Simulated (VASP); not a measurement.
# ZnPtC6N6 (Fm-3m) in VASP: single point with PBE

Aim: the single point of ZnPtC6N6 with PBE.

Program: VASP 6.6.1. These are calculated values, not measurements. Logs are shortened: lines on timing, memory, paths and dates and some standing lists are left out, and cuts for length are marked.

### 1 The cell of the first run

It takes space group Fm-3m (No. 225, cubic). The conventional cell has a = 10.524 Å, b = 10.524 Å, c = 10.524 Å, α = 90.00°, β = 90.00°, γ = 90.00°. Within 2.8 Å of Zn (site symmetry m-3m) lie 6 N at 2.10 Å. Within 2.7 Å of Pt (site symmetry m-3m) lie 6 C at 2.00 Å. Within 1.6 Å of C (site symmetry 4mm) lie 1 N at 1.16 Å. Within 1.6 Å of N (site symmetry 4mm) lie 1 C at 1.16 Å.

### 2 Single point, PBE

INCAR

```
PREC = Accurate
ENCUT = 520
EDIFF = 1E-6
ISMEAR = -1
SIGMA = 0.05
LREAL = F
LASPH = T
NELM = 80
ALGO = Normal
ISIF = 2
LWAVE = F
LCHARG = F
GGA = PE
NBANDS = 51
```

KPOINTS

```
Automatic mesh
0
Gamma
  5 5 5
```

POSCAR

```
ZnPtC6N6
1.0
    0.0000000000      5.2620500000      5.2620500000
    5.2620500000      0.0000000000      5.2620500000
    5.2620500000      5.2620500000      0.0000000000
Zn Pt C N
1 1 6 6
Direct
    0.5000000000      0.5000000000      0.5000000000
    0.0000000000      0.0000000000      0.0000000000
    0.1902259188      0.1902259188      0.8097740812
    0.8097740812      0.8097740812      0.1902259188
    0.8097740812      0.1902259188      0.1902259188
    0.1902259188      0.8097740812      0.8097740812
    0.1902259188      0.8097740812      0.1902259188
    0.8097740812      0.1902259188      0.8097740812
    0.3000704348      0.3000704348      0.6999295652
    0.6999295652      0.6999295652      0.3000704348
    0.6999295652      0.3000704348      0.3000704348
    0.3000704348      0.6999295652      0.6999295652
    0.3000704348      0.6999295652      0.3000704348
    0.6999295652      0.3000704348      0.6999295652
```

Potentials or basis: VASP PAW PBE potentials, release 64 (Zn, Pt, C, N).

Started as:

```sh
$ cat potpaw_PBE.64/Zn/POTCAR potpaw_PBE.64/Pt/POTCAR potpaw_PBE.64/C/POTCAR potpaw_PBE.64/N/POTCAR > POTCAR
$ mpirun -np 1 vasp_std > vasp.out
```

OUTCAR:

```text
PREC = Accurate
   ENCUT = 520
   EDIFF = 1E-6
   ISMEAR = -1
   LREAL = F
   LASPH = T
   NELM = 80
   ISIF = 2
   GGA = PE

 ion  position               nearest neighbor table
   1  0.500  0.500  0.500-   9 2.10  10 2.10  11 2.10  12 2.10  13 2.10  14 2.10
   2  0.000  0.000  0.000-   3 2.00   4 2.00   5 2.00   6 2.00   7 2.00   8 2.00
   3  0.190  0.190  0.810-   9 1.16   2 2.00
   4  0.810  0.810  0.190-  10 1.16   2 2.00
   5  0.810  0.190  0.190-  11 1.16   2 2.00
   6  0.190  0.810  0.810-  12 1.16   2 2.00
   7  0.190  0.810  0.190-  13 1.16   2 2.00
   8  0.810  0.190  0.810-  14 1.16   2 2.00
   9  0.300  0.300  0.700-   3 1.16   1 2.10
  10  0.700  0.700  0.300-   4 1.16   1 2.10
  11  0.700  0.300  0.300-   5 1.16   1 2.10
  12  0.300  0.700  0.700-   6 1.16   1 2.10
  13  0.300  0.700  0.300-   7 1.16   1 2.10
  14  0.700  0.300  0.700-   8 1.16   1 2.10

  LATTYP: Found a face centered cubic cell.
 ALAT       =    10.5241000000

  Lattice vectors:

 A1 = (   0.0000000000,   5.2620500000,   5.2620500000)
 A2 = (   5.2620500000,   0.0000000000,   5.2620500000)
 A3 = (   5.2620500000,   5.2620500000,   0.0000000000)

Analysis of symmetry for initial positions (statically):
=====================================================================
 Subroutine PRICEL returns:
 Original cell was already a primitive cell.

 Routine SETGRP: Setting up the symmetry group for a
 face centered cubic supercell.

 Subroutine GETGRP returns: Found 48 space group operations
 (whereof 48 operations were pure point group operations)
 out of a pool of 48 trial point group operations.

The static configuration has the point symmetry O_h .

Analysis of symmetry for dynamics (positions and initial velocities):
=====================================================================
 Subroutine PRICEL returns:
 Original cell was already a primitive cell.

 Routine SETGRP: Setting up the symmetry group for a
 face centered cubic supercell.

 Subroutine GETGRP returns: Found 48 space group operations
 (whereof 48 operations were pure point group operations)
 out of a pool of 48 trial point group operations.

The dynamic configuration has the point symmetry O_h .

 Subroutine INISYM returns: Found 48 space group operations
 (whereof 48 operations are pure point group operations),
 and found     1 'primitive' translations

----------------------------------------------------------------------------------------

                                     Primitive cell

  volume of cell :     291.4036

  direct lattice vectors                    reciprocal lattice vectors
     0.000000000  5.262050000  5.262050000    -0.095020002  0.095020002  0.095020002
     5.262050000  0.000000000  5.262050000     0.095020002 -0.095020002  0.095020002
     5.262050000  5.262050000  0.000000000     0.095020002  0.095020002 -0.095020002

  length of vectors
     7.441662476  7.441662476  7.441662476     0.164579471  0.164579471  0.164579471

  position of ions in fractional coordinates (direct lattice)
     0.500000000  0.500000000  0.500000000
     0.000000000  0.000000000  0.000000000
     0.190225919  0.190225919  0.809774081
     0.809774081  0.809774081  0.190225919
     0.809774081  0.190225919  0.190225919
     0.190225919  0.809774081  0.809774081
     0.190225919  0.809774081  0.190225919
     0.809774081  0.190225919  0.809774081
     0.300070435  0.300070435  0.699929565
     0.699929565  0.699929565  0.300070435
     0.699929565  0.300070435  0.300070435
     0.300070435  0.699929565  0.699929565
     0.300070435  0.699929565  0.300070435
     0.699929565  0.300070435  0.699929565

  ion indices of the primitive-cell ions
   primitive index   ion index
                 1           1
                 2           2
                 3           3
                 4           4
                 5           5
                 6           6
                 7           7
                 8           8
                 9           9
                10          10
                11          11
                12          12
                13          13
                14          14

----------------------------------------------------------------------------------------

 KPOINTS: Automatic mesh

Automatic generation of k-mesh.
 Grid dimensions read from file:
 generate k-points for:    5    5    5

 Generating k-lattice:

  Cartesian coordinates                     Fractional coordinates (reciprocal lattice)
    -0.019004000  0.019004000  0.019004000     0.200000000  0.000000000  0.000000000
     0.019004000 -0.019004000  0.019004000     0.000000000  0.200000000  0.000000000
     0.019004000  0.019004000 -0.019004000     0.000000000  0.000000000  0.200000000

  Length of vectors
     0.032915894  0.032915894  0.032915894

  Shift w.r.t. Gamma in fractional coordinates (k-lattice)
     0.000000000  0.000000000  0.000000000

 Subroutine IBZKPT returns following result:
 ===========================================

 Found     10 irreducible k-points:

 Following reciprocal coordinates:
            Coordinates               Weight
  0.000000  0.000000  0.000000      1.000000
  0.200000  0.000000  0.000000      8.000000
  0.400000  0.000000  0.000000      8.000000
  0.200000  0.200000  0.000000      6.000000
  0.400000  0.200000  0.000000     24.000000
 -0.400000  0.200000  0.000000     24.000000
 -0.200000  0.200000  0.000000     12.000000
  0.400000  0.400000  0.000000      6.000000
 -0.400000  0.400000  0.000000     12.000000
 -0.400000  0.400000  0.200000     24.000000
   k-points           NKPTS =     10   k-points in BZ     NKDIM =     10   number of bands    NBANDS=     51
   number of dos      NEDOS =    301   number of ions     NIONS =     14
   total plane-waves  NPLWV = 175616
   dimension x,y,z NGX =    56 NGY =   56 NGZ =   56
   dimension x,y,z NGXF=   112 NGYF=  112 NGZF=  112
   ions per type =               1   1   6   6
   NGX,Y,Z   is equivalent  to a cutoff of  12.51, 12.51, 12.51 a.u.
   NGXF,Y,Z  is equivalent  to a cutoff of  25.02, 25.02, 25.02 a.u.
 SYSTEM =  unknown system
   PREC   = accura    normal or accurate (medium, high low for compatibility)
   ISTART =      0    job   : 0-new  1-cont  2-samecut
   ICHARG =      2    charge: 1-file 2-atom 10-const
   ISPIN  =      1    spin polarized calculation?
   LNONCOLLINEAR =      F non collinear calculations
   LSORBIT =      F    spin-orbit coupling
   LASPH  =      T    aspherical Exc in radial PAW
   ENCUT  =  520.0 eV  38.22 Ry    6.18 a.u.  13.84 13.84 13.84*2*pi/ulx,y,z
   NELM   =     80;   NELMIN=  2; NELMDL= -5     # of ELM steps
   EDIFF  = 0.1E-05   stopping-criterion for ELM
   LREAL  =      F    real-space projection
   EDIFFG = 0.1E-04   stopping-criterion for IOM
   NSW    =      0    number of steps for IOM
   IBRION =     -1    ionic relax: 0-MD 1-quasi-New 2-CG
   NFREE  =      0    steps in history (QN), initial steepest desc. (CG)
   ISIF   =      2    stress and relaxation
   ISYM   =      2    0-nonsym 1-usesym 2-fastsym
   POTIM  = 0.5000    time-step for ionic-motion
   TEBEG  =    0.0;   TEEND  =   0.0 temperature during run
   PSTRESS=    0.0 pullay stress
   NELECT =      76.0000    total number of electrons
   NUPDOWN=      -1.0000    fix difference up-down
   EMIN   =  10.00;   EMAX   =-10.00  energy-range for DOS
   EFERMI =   0.00;   METHOD = LEGACY
   ISMEAR =    -1;   SIGMA  =   0.05  broadening in eV -4-tet -1-fermi 0-gaus
   EFERMI_NEDOS =   21; number of points for ismear=-14 and -15
   IALGO  =     38    algorithm
   IMIX   =      4    mixing-type and parameters
     AMIX     =   0.40;   BMIX     =  1.00
     AMIX_MAG =   1.60;   BMIX_MAG =  1.00
  volume/ion in A,a.u.               =      20.81       140.46
  Fermi-wavevector in a.u.,A,eV,Ry     =   1.045958  1.976575 14.885167  1.094029
  Thomas-Fermi vector in A             =   2.180776
   LORBIT       =      0    0 simple, 1 ext, 2 COOP (PROOUT), +10 PAW based schemes
   GGA     = PE    functional components
   LHFCALC =     F    Hartree Fock is set to
   AEXX    =    0.0000 exact exchange contribution
   IVDW    =     0    specifies the selected vdW correction
   LEPSILON=     F    determine dielectric tensor
   LRPA    =     F    only Hartree local field effects (RPA)
 non-spin polarized calculation
  energy-cutoff  :      520.00
  volume of cell :      291.40
 maximum number of plane-waves:      7870
   NGX = 27   NGY = 27   NGZ = 27

 number of electron      76.0000001 magnetization

 Free energy of the ion-electron system (eV)
  ---------------------------------------------------
  ext. energy  EPLUGINS =         0.00000000
  ---------------------------------------------------
  free energy    TOTEN  =      -108.14926430 eV

  energy without entropy =     -108.14926430  energy(sigma->0) =     -108.14926430

 E-fermi :  -2.1804     XC(G=0):  -6.7963

 val. band max:       -3.3438797155   @ k =  -0.4000   0.2000   0.0000
 cond. band min:       1.6882999101   @ k =   0.4000   0.4000   0.0000
 fundamental gap:      5.0321796256
 Fermi energy:        -2.1804232472

 k-point     1 :       0.0000    0.0000    0.0000
  band No.  band energies     occupation
      1     -19.1883      2.00000
      2     -18.9617      2.00000
      3     -18.9617      2.00000
      4     -18.9617      2.00000
      5     -18.9040      2.00000
      6     -18.9040      2.00000
[... 42 lines left out ...]
     49       3.6898      0.00000
     50       3.6898      0.00000
[... 475 lines left out ...]
     49       3.8801      0.00000
     50       4.2888      0.00000
 [bands above 50 left out]

------------------------ aborting loop because EDIFF is reached ----------------------------------------

  FORCE on cell =-STRESS in cart. coord.  units (eV):
  Direction    XX          YY          ZZ          XY          YZ          ZX
  --------------------------------------------------------------------------------------
  -------------------------------------------------------------------------------------
  Total        4.6461090      4.6461090      4.6461090      0.0000000      0.0000000     -0.0000000
  in kB       25.5449509     25.5449509     25.5449509      0.0000000      0.0000000     -0.0000000
  external PRESSURE =      25.5449509 kB  Pullay stress =       0.0000000 kB

 VOLUME and BASIS-vectors are now :
 -----------------------------------------------------------------------------
  energy-cutoff  :      520.00
  volume of cell :      291.40
      direct lattice vectors                 reciprocal lattice vectors
     0.000000000  5.262050000  5.262050000    -0.095020002  0.095020002  0.095020002
     5.262050000  0.000000000  5.262050000     0.095020002 -0.095020002  0.095020002
     5.262050000  5.262050000  0.000000000     0.095020002  0.095020002 -0.095020002

 POSITION                                       TOTAL-FORCE (eV/Angst)
 -----------------------------------------------------------------------------------
      5.26205      5.26205      5.26205        -0.000000      0.000000      0.000000
      0.00000      0.00000      0.00000        -0.000000      0.000000      0.000000
      5.26205      5.26205      2.00196        -0.000000      0.000000     -0.490800
      5.26205      5.26205      8.52214        -0.000000      0.000000      0.490800
      2.00196      5.26205      5.26205        -0.490800      0.000000      0.000000
      8.52214      5.26205      5.26205         0.490800      0.000000      0.000000
      5.26205      2.00196      5.26205        -0.000000     -0.490800      0.000000
      5.26205      8.52214      5.26205        -0.000000      0.490800      0.000000
      5.26205      5.26205      3.15797        -0.000000      0.000000      0.439188
      5.26205      5.26205      7.36613        -0.000000      0.000000     -0.439188
      3.15797      5.26205      5.26205         0.439188      0.000000      0.000000
      7.36613      5.26205      5.26205        -0.439188      0.000000      0.000000
      5.26205      3.15797      5.26205        -0.000000      0.439188      0.000000
      5.26205      7.36613      5.26205        -0.000000     -0.439188      0.000000
 -----------------------------------------------------------------------------------
    total drift:                               -0.000000     -0.000000      0.000000

  FREE ENERGIE OF THE ION-ELECTRON SYSTEM (eV)
  ---------------------------------------------------
  free  energy   TOTEN  =      -108.1492643046 eV

  energy  without entropy=     -108.1492643045  energy(sigma->0) =     -108.14926430
```

Run time: 3.5 min. Hardware: 1 thread of Intel Xeon Platinum 8259CL at 2.50GHz (Skylake/Cascade Lake), shared host; peak memory 0.51 GiB.

Results:

* Free energy: -108.1493 eV
* Pressure: 2.6 GPa
* Largest force: 0.491 eV/Å
* Band gap on the k mesh: 5.03 eV (least direct gap 5.16 eV)

Forces on the atoms (eV/Å):
```
Zn   0.000  0.000  0.000
Pt   0.000  0.000  0.000
C    0.000  0.000 -0.491
C    0.000  0.000  0.491
C   -0.491  0.000  0.000
C    0.491  0.000  0.000
C    0.000 -0.491  0.000
C    0.000  0.491  0.000
N    0.000  0.000  0.439
N    0.000  0.000 -0.439
N    0.439  0.000  0.000
N   -0.439  0.000  0.000
N    0.000  0.439  0.000
N    0.000 -0.439  0.000
```

Caveat: spin-orbit coupling is left out, which moves the levels of the heavy elements; an odd mesh through Γ misses points on the zone boundary, where band edges can lie.
